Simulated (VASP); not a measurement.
# TiO2 (I4_1/amd) in VASP: further runs

TiO2 is run at these levels: PBE; tasks: single point.

All numbers are computed with VASP 6.6.1; they aren't measurements. Logs are shortened: lines on timing, memory, paths and dates and some standing lists are left out, and cuts for length are marked.

## Step 1: The cell of the first run

The structure is tetragonal, space group I4_1/amd (No. 141). Conventional cell: a = 3.707 Å, b = 3.707 Å, c = 9.320 Å, α = 90.00°, β = 90.00°, γ = 90.00°. Within 2.5 Å of Ti (site symmetry -4m2) lie 6 O at 1.89 to 1.94 Å. O (site symmetry 2mm) has 3 Ti at 1.89 to 1.94 Å and 2 O at 2.42 Å within 2.5 Å.

## Step 2: Single point, PBE

The input, INCAR:

```
SYSTEM = TiO2
PREC = Accurate ; ENCUT = 520
EDIFF = 1E-6 ; ISMEAR = 0
SIGMA = 0.01 ; LREAL = .False.
LASPH = .True. ; NELM = 100
ALGO = Normal ; ISIF = 2
LWAVE = .False. ; LCHARG = .False.
GGA = PE ; NBANDS = 33
```

The input, KPOINTS:

```
regular mesh
0
Gamma
  8 8 8
  0 0 0
```

The input, POSCAR:

```
TiO2
1.0
   -1.8534748763      1.8534748763      4.6601849950
    1.8534748763     -1.8534748763      4.6601849950
    1.8534748763      1.8534748763     -4.6601849950
Ti O
2 4
Direct
    0.0000000000      0.0000000000      0.0000000000
    0.7500000000      0.2500000000      0.5000000000
    0.2081000000      0.2081000000      0.0000000000
    0.9581000000      0.4581000000      0.5000000000
    0.5419000000      0.0419000000      0.5000000000
    0.7919000000      0.7919000000      0.0000000000
```

Potentials or basis: VASP PAW PBE potentials, release 64 (Ti_sv, O).

Started as:

```bash
$ cat potpaw_PBE.64/Ti_sv/POTCAR potpaw_PBE.64/O/POTCAR > POTCAR
$ mpirun -np 1 vasp_std > vasp.out
```

OUTCAR:

```text
SYSTEM = TiO2
   PREC = Accurate
   ENCUT = 520
   EDIFF = 1E-6
   ISMEAR = 0
   LREAL = .False.
   LASPH = .True.
   NELM = 100
   ISIF = 2
   GGA = PE

 ion  position               nearest neighbor table
   1  0.000  0.000  0.000-   5 1.89   4 1.89   5 1.89   4 1.89   3 1.94   6 1.94
   2  0.750  0.250  0.500-   6 1.89   3 1.89   6 1.89   3 1.89   4 1.94   5 1.94
   3  0.208  0.208  0.000-   2 1.89   2 1.89   1 1.94
   4  0.958  0.458  0.500-   1 1.89   1 1.89   2 1.94
   5  0.542  0.042  0.500-   1 1.89   1 1.89   2 1.94
   6  0.792  0.792  0.000-   2 1.89   2 1.89   1 1.94

  LATTYP: Found a body centered tetragonal cell.
 ALAT       =     3.7069497526
 C/A-ratio  =     2.5142962846

  Lattice vectors:

 A1 = (  -1.8534748763,   1.8534748763,   4.6601849950)
 A2 = (   1.8534748763,  -1.8534748763,   4.6601849950)
 A3 = (   1.8534748763,   1.8534748763,  -4.6601849950)

Analysis of symmetry for initial positions (statically):
=====================================================================
 Subroutine PRICEL returns:
 Original cell was already a primitive cell.

 Routine SETGRP: Setting up the symmetry group for a
 body centered tetragonal supercell.

 Subroutine GETGRP returns: Found 16 space group operations
 (whereof  8 operations were pure point group operations)
 out of a pool of 16 trial point group operations.

The static configuration has the point symmetry D_2d.
 The point group associated with its full space group is D_4h.

Analysis of symmetry for dynamics (positions and initial velocities):
=====================================================================
 Subroutine PRICEL returns:
 Original cell was already a primitive cell.

 Routine SETGRP: Setting up the symmetry group for a
 body centered tetragonal supercell.

 Subroutine GETGRP returns: Found 16 space group operations
 (whereof  8 operations were pure point group operations)
 out of a pool of 16 trial point group operations.

The dynamic configuration has the point symmetry D_2d.
 The point group associated with its full space group is D_4h.

 Subroutine INISYM returns: Found 16 space group operations
 (whereof  8 operations are pure point group operations),
 and found     1 'primitive' translations

----------------------------------------------------------------------------------------

                                     Primitive cell

  volume of cell :      64.0378

  direct lattice vectors                    reciprocal lattice vectors
    -1.853474876  1.853474876  4.660184995     0.000000000  0.269763570  0.107291878
     1.853474876 -1.853474876  4.660184995     0.269763570  0.000000000  0.107291878
     1.853474876  1.853474876 -4.660184995     0.269763570  0.269763570  0.000000000

  length of vectors
     5.346780566  5.346780566  5.346780566     0.290316949  0.290316949  0.381503300

  position of ions in fractional coordinates (direct lattice)
     0.000000000  0.000000000  0.000000000
     0.750000000  0.250000000  0.500000000
     0.208100000  0.208100000  0.000000000
     0.958100000  0.458100000  0.500000000
     0.541900000  0.041900000  0.500000000
     0.791900000  0.791900000  0.000000000

  ion indices of the primitive-cell ions
   primitive index   ion index
                 1           1
                 2           2
                 3           3
                 4           4
                 5           5
                 6           6

----------------------------------------------------------------------------------------

 KPOINTS: regular mesh

Automatic generation of k-mesh.
 Grid dimensions read from file:
 generate k-points for:    8    8    8

 Generating k-lattice:

  Cartesian coordinates                     Fractional coordinates (reciprocal lattice)
     0.000000000  0.033720446  0.013411485     0.125000000  0.000000000  0.000000000
     0.033720446  0.000000000  0.013411485     0.000000000  0.125000000  0.000000000
     0.033720446  0.033720446  0.000000000     0.000000000  0.000000000  0.125000000

  Length of vectors
     0.036289619  0.036289619  0.047687912

  Shift w.r.t. Gamma in fractional coordinates (k-lattice)
     0.000000000  0.000000000  0.000000000

 Subroutine IBZKPT returns following result:
 ===========================================

 Found     59 irreducible k-points:

 Following reciprocal coordinates:
            Coordinates               Weight
  0.000000  0.000000  0.000000      1.000000
  0.125000 -0.000000  0.000000      8.000000
  0.250000 -0.000000  0.000000      8.000000
  0.375000 -0.000000  0.000000      8.000000
  0.500000 -0.000000  0.000000      4.000000
  0.125000  0.125000  0.000000      8.000000
[... 16 lines left out ...]
  0.250000  0.125000  0.125000     16.000000
  0.375000  0.125000  0.125000      8.000000
 [... further k-points ...]
   k-points           NKPTS =     59   k-points in BZ     NKDIM =     59   number of bands    NBANDS=     33
   number of dos      NEDOS =    301   number of ions     NIONS =      6
   total plane-waves  NPLWV =  64000
   dimension x,y,z NGX =    40 NGY =   40 NGZ =   40
   dimension x,y,z NGXF=    80 NGYF=   80 NGZF=   80
   ions per type =               2   4
   NGX,Y,Z   is equivalent  to a cutoff of  12.44, 12.44, 12.44 a.u.
   NGXF,Y,Z  is equivalent  to a cutoff of  24.87, 24.87, 24.87 a.u.
 SYSTEM =  TiO2
   PREC   = accura    normal or accurate (medium, high low for compatibility)
   ISTART =      0    job   : 0-new  1-cont  2-samecut
   ICHARG =      2    charge: 1-file 2-atom 10-const
   ISPIN  =      1    spin polarized calculation?
   LNONCOLLINEAR =      F non collinear calculations
   LSORBIT =      F    spin-orbit coupling
   LASPH  =      T    aspherical Exc in radial PAW
   ENCUT  =  520.0 eV  38.22 Ry    6.18 a.u.   9.94  9.94  9.94*2*pi/ulx,y,z
   NELM   =    100;   NELMIN=  2; NELMDL= -5     # of ELM steps
   EDIFF  = 0.1E-05   stopping-criterion for ELM
   LREAL  =      F    real-space projection
   EDIFFG = 0.1E-04   stopping-criterion for IOM
   NSW    =      0    number of steps for IOM
   IBRION =     -1    ionic relax: 0-MD 1-quasi-New 2-CG
   NFREE  =      0    steps in history (QN), initial steepest desc. (CG)
   ISIF   =      2    stress and relaxation
   ISYM   =      2    0-nonsym 1-usesym 2-fastsym
   POTIM  = 0.5000    time-step for ionic-motion
   TEBEG  =    0.0;   TEEND  =   0.0 temperature during run
   PSTRESS=    0.0 pullay stress
   NELECT =      48.0000    total number of electrons
   NUPDOWN=      -1.0000    fix difference up-down
   EMIN   =  10.00;   EMAX   =-10.00  energy-range for DOS
   EFERMI =   0.00;   METHOD = LEGACY
   ISMEAR =     0;   SIGMA  =   0.01  broadening in eV -4-tet -1-fermi 0-gaus
   EFERMI_NEDOS =   21; number of points for ismear=-14 and -15
   IALGO  =     38    algorithm
   IMIX   =      4    mixing-type and parameters
     AMIX     =   0.40;   BMIX     =  1.00
     AMIX_MAG =   1.60;   BMIX_MAG =  1.00
  volume/ion in A,a.u.               =      10.67        72.02
  Fermi-wavevector in a.u.,A,eV,Ry     =   1.487110  2.810230 30.089227  2.211496
  Thomas-Fermi vector in A             =   2.600312
   LORBIT       =      0    0 simple, 1 ext, 2 COOP (PROOUT), +10 PAW based schemes
   GGA     = PE    functional components
   LHFCALC =     F    Hartree Fock is set to
   AEXX    =    0.0000 exact exchange contribution
   IVDW    =     0    specifies the selected vdW correction
   LEPSILON=     F    determine dielectric tensor
   LRPA    =     F    only Hartree local field effects (RPA)
 non-spin polarized calculation
 Gauss-broadening in eV      SIGMA  =   0.01
  energy-cutoff  :      520.00
  volume of cell :       64.04
 maximum number of plane-waves:      1740
   NGX = 19   NGY = 19   NGZ = 19

 number of electron      48.0000003 magnetization

 Free energy of the ion-electron system (eV)
  ---------------------------------------------------
  ext. energy  EPLUGINS =         0.00000000
  ---------------------------------------------------
  free energy    TOTEN  =       -53.47389546 eV

  energy without entropy =      -53.47389546  energy(sigma->0) =      -53.47389546

 E-fermi :   4.0625     XC(G=0): -11.0564

 val. band max:        3.9361070332   @ k =   0.5000   0.5000   0.0000
 cond. band min:       6.2134981818   @ k =   0.0000   0.0000   0.0000
 fundamental gap:      2.2773911486
 Fermi energy:         4.0625144472

 k-point     1 :       0.0000    0.0000    0.0000
  band No.  band energies     occupation
      1     -52.1660      2.00000
      2     -52.0848      2.00000
      3     -28.7374      2.00000
      4     -28.4324      2.00000
      5     -28.4324      2.00000
      6     -28.3413      2.00000
[... 25 lines left out ...]
     32       9.8184      0.00000
     33       9.8635      0.00000

 k-point     2 :       0.1250   -0.0000    0.0000
  band No.  band energies     occupation
      1     -52.1632      2.00000
      2     -52.0867      2.00000
      3     -28.7322      2.00000
      4     -28.4586      2.00000
      5     -28.4343      2.00000
      6     -28.3519      2.00000
[... 25 lines left out ...]
     32       9.9596      0.00000
     33      10.2730      0.00000

 k-point     3 :       0.2500   -0.0000    0.0000
  band No.  band energies     occupation
      1     -52.1559      2.00000
      2     -52.0918      2.00000
      3     -28.7202      2.00000
      4     -28.5187      2.00000
      5     -28.4383      2.00000
      6     -28.3732      2.00000
[... 25 lines left out ...]
     32      10.3462      0.00000
     33      10.7947      0.00000

 k-point     4 :       0.3750   -0.0000    0.0000
  band No.  band energies     occupation
      1     -52.1470      2.00000
      2     -52.0984      2.00000
      3     -28.7084      2.00000
      4     -28.5786      2.00000
      5     -28.4417      2.00000
      6     -28.3860      2.00000
[... 673 lines left out ...]
     32      11.1900      0.00000
     33      11.5454      0.00000

 k-point    23 :       0.2500    0.1250    0.1250
  band No.  band energies     occupation
      1     -52.1399      2.00000
      2     -52.1024      2.00000
      3     -28.7087      2.00000
      4     -28.6059      2.00000
      5     -28.4887      2.00000
      6     -28.4318      2.00000
[... 25 lines left out ...]
     32      11.2470      0.00000
     33      11.7508      0.00000

 k-point    24 :       0.3750    0.1250    0.1250
  band No.  band energies     occupation
      1     -52.1350      2.00000
      2     -52.1063      2.00000
      3     -28.7024      2.00000
      4     -28.6304      2.00000
      5     -28.4910      2.00000
      6     -28.4397      2.00000
[... 25 lines left out ...]
     32      11.2173      0.00000
     33      11.8249      0.00000

 [... further k-points ...]

------------------------ aborting loop because EDIFF is reached ----------------------------------------

  FORCE on cell =-STRESS in cart. coord.  units (eV):
  Direction    XX          YY          ZZ          XY          YZ          ZX
  --------------------------------------------------------------------------------------
  -------------------------------------------------------------------------------------
  Total        8.5002048      8.5002048      9.4698896      0.0000000      0.0000000      0.0000000
  in kB      212.6686210    212.6686210    236.9293931      0.0000000      0.0000000      0.0000000
  external PRESSURE =     220.7555450 kB  Pullay stress =       0.0000000 kB

 VOLUME and BASIS-vectors are now :
 -----------------------------------------------------------------------------
  energy-cutoff  :      520.00
  volume of cell :       64.04
      direct lattice vectors                 reciprocal lattice vectors
    -1.853474876  1.853474876  4.660184995     0.000000000  0.269763570  0.107291878
     1.853474876 -1.853474876  4.660184995     0.269763570  0.000000000  0.107291878
     1.853474876  1.853474876 -4.660184995     0.269763570  0.269763570  0.000000000

 POSITION                                       TOTAL-FORCE (eV/Angst)
 -----------------------------------------------------------------------------------
      0.00000      0.00000      0.00000         0.000000      0.000000     -0.000000
      0.00000      1.85347      2.33009         0.000000      0.000000     -0.000000
      0.00000      0.00000      1.93957        -0.000000      0.000000      0.532520
      0.00000      1.85347      4.26966         0.000000     -0.000000      0.532520
      0.00000      1.85347      0.39052         0.000000     -0.000000     -0.532520
      0.00000      0.00000      7.38080        -0.000000      0.000000     -0.532520
 -----------------------------------------------------------------------------------
    total drift:                                0.000000      0.000000     -0.000000

  FREE ENERGIE OF THE ION-ELECTRON SYSTEM (eV)
  ---------------------------------------------------
  free  energy   TOTEN  =       -53.4738954640 eV

  energy  without entropy=      -53.4738954640  energy(sigma->0) =      -53.47389546
```

It took 4.1 min on 1 thread of Intel Xeon 6975P-C (Granite Rapids), shared host; peak memory 0.29 GiB.

What came out:

```
Free energy            : -53.4739 eV
Pressure               : 22.1 GPa
Largest force          : 0.533 eV/Å
Band gap on the k mesh : 2.28 eV (least direct gap 2.57 eV)
```

Forces on the atoms (eV/Å):
```
Ti   0.000  0.000  0.000
Ti   0.000  0.000  0.000
O    0.000  0.000  0.533
O    0.000  0.000  0.533
O    0.000  0.000 -0.533
O    0.000  0.000 -0.533
```

Levels at points of the mesh, in eV from the valence-band top:
| k point | band 22 | band 23 | band 24 | band 25 | band 26 | band 27 |
| --- | --- | --- | --- | --- | --- | --- |
| (0.00, 0.00, 0.00) | -0.66 | -0.49 | -0.49 | 2.28 | 3.11 | 4.38 |
| (0.50, 0.00, 0.00) | -1.02 | -0.71 | -0.60 | 3.53 | 3.90 | 3.91 |
| (0.50, 0.50, 0.00) | -2.14 | 0.00 | 0.00 | 3.67 | 3.67 | 4.19 |
| (0.50, 0.50, 0.50) | -1.23 | -0.05 | -0.05 | 2.68 | 2.68 | 4.14 |

Caveat: the cell stands under pressure. A k mesh can miss the band edges.

## Step 3: Single point, PBE

This run uses another cell than the first one, of 10.90 Å³/atom.

The input, INCAR:

```
PREC = Accurate
ENCUT = 520
EDIFF = 1E-6
ISMEAR = 0
SIGMA = 0.01
LREAL = F
LASPH = T
NELM = 100
ALGO = Normal
ISIF = 2
LWAVE = F
LCHARG = F
GGA = PE
NBANDS = 33
```

The input, KPOINTS:

```
Automatic mesh
0
Gamma
  8 8 8
```

Edit POSCAR of step 2 so:

```diff
@@ -2,5 +2,5 @@
 1.0
-   -1.8534748763      1.8534748763      4.6601849950
-    1.8534748763     -1.8534748763      4.6601849950
-    1.8534748763      1.8534748763     -4.6601849950
+   -1.8665279463      1.8665279463      4.6930042805
+    1.8665279463     -1.8665279463      4.6930042805
+    1.8665279463      1.8665279463     -4.6930042805
 Ti O
```

Potentials or basis: VASP PAW PBE potentials, release 64 (Ti_sv, O).

Started as:

```bash
$ cat potpaw_PBE.64/Ti_sv/POTCAR potpaw_PBE.64/O/POTCAR > POTCAR
$ mpirun -np 1 vasp_std > vasp.out
```

Wall time 4.1 min (1 thread of Intel Xeon 6975P-C (Granite Rapids), shared host); peak memory 0.29 GiB.

The run converged. Its results:

- Free energy: -53.6378 eV
- Pressure: 16.1 GPa
- Largest force: 0.386 eV/Å
- Band gap on the k mesh: 2.23 eV (least direct gap 2.53 eV)

Forces in eV/Å, atoms in the order of the input:
```
Ti   0.000  0.000  0.000
Ti   0.000  0.000  0.000
O    0.000  0.000  0.386
O    0.000  0.000  0.386
O    0.000  0.000 -0.386
O    0.000  0.000 -0.386
```

Stress tensor (GPa, compression positive):
```
15.46  0.00  0.00
 0.00 15.46  0.00
 0.00  0.00 17.49
```

Levels at points of the mesh, in eV from the valence-band top:
| k point | band 20 | band 21 | band 22 | band 23 | band 24 | band 25 | band 26 | band 27 | band 28 | band 29 |
| --- | --- | --- | --- | --- | --- | --- | --- | --- | --- | --- |
| (0.00, 0.00, 0.00) | -0.73 | -0.68 | -0.68 | -0.47 | -0.47 | 2.23 | 3.03 | 4.26 | 4.26 | 4.27 |
| (0.50, 0.00, 0.00) | -2.03 | -2.00 | -0.98 | -0.74 | -0.60 | 3.44 | 3.79 | 3.80 | 3.91 | 4.56 |
| (0.50, 0.50, 0.00) | -2.72 | -2.10 | -2.10 | 0.00 | 0.00 | 3.57 | 3.57 | 4.07 | 4.07 | 5.20 |
| (0.50, 0.50, 0.50) | -1.33 | -1.23 | -1.23 | -0.06 | -0.06 | 2.62 | 2.62 | 4.03 | 4.03 | 4.52 |

Caveat: the cell stands under pressure. A hybrid or GW would open this gap; PBE tends to underestimate it.
